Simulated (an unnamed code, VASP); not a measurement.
**Ti2Co in VASP and in the unnamed code**

```
CELL_PARAMETERS angstrom
0.00000 3.55587 3.55587
3.55587 0.00000 3.55587
3.55587 3.55587 0.00000
ATOMIC_POSITIONS crystal
Ti 0.12500 0.12500 0.12500
Ti 0.62500 0.12500 0.12500
Ti 0.12500 0.12500 0.62500
Ti 0.12500 0.62500 0.12500
Co 0.50000 0.50000 0.50000
Co 0.75000 0.75000 0.75000
```

Alike in both runs: task single point; functional PBEsol; k mesh 10 × 10 × 10; occupations gaussian, width 0.1 eV; collinear spin.

```csv
,VASP,unnamed code
version,VASP 6.6.1,unnamed code
potentials or method,"VASP PAW PBE potentials, release 64 (Ti_sv, Co)","scalar-relativistic, plane waves, PAW"
plane-wave cutoff (eV),520,420
valence electrons in the cell,66,82
```

```csv
,VASP,unnamed code,unnamed code less VASP
gap on the k mesh at the Fermi level (eV),none,none,-
pressure (GPa),-5.8,-5.8,+0.05
net moment per atom (μB),0.35,0.36,+0.005
size of the moment on the site where the two differ most (μB),1.20,1.24,+0.040
```

VASP's potentials were made for PBE, not for PBEsol. Site moments also hang on the region over which each program counts them. A gap of «none» marks a metal or a gap that the smearing closes. VASP's potentials hold 66 valence electrons a cell and the unnamed code's 82, so a difference there can come from the potentials and not from the codes.

Cost of the runs:

- unnamed code: 86 s of wall time on 1 thread of an Arm Neoverse V1, started by `dft run input.yaml --threads 1 --pin off --max-ram 2560MiB --backend cpu --events-out ev --progress --plain --runs-dir out`.

Each run was timed once on a host shared with other jobs, which can slow it. A run may also have computed things that aren't shown. The unnamed code was a development build. These times show the scale of the cost.
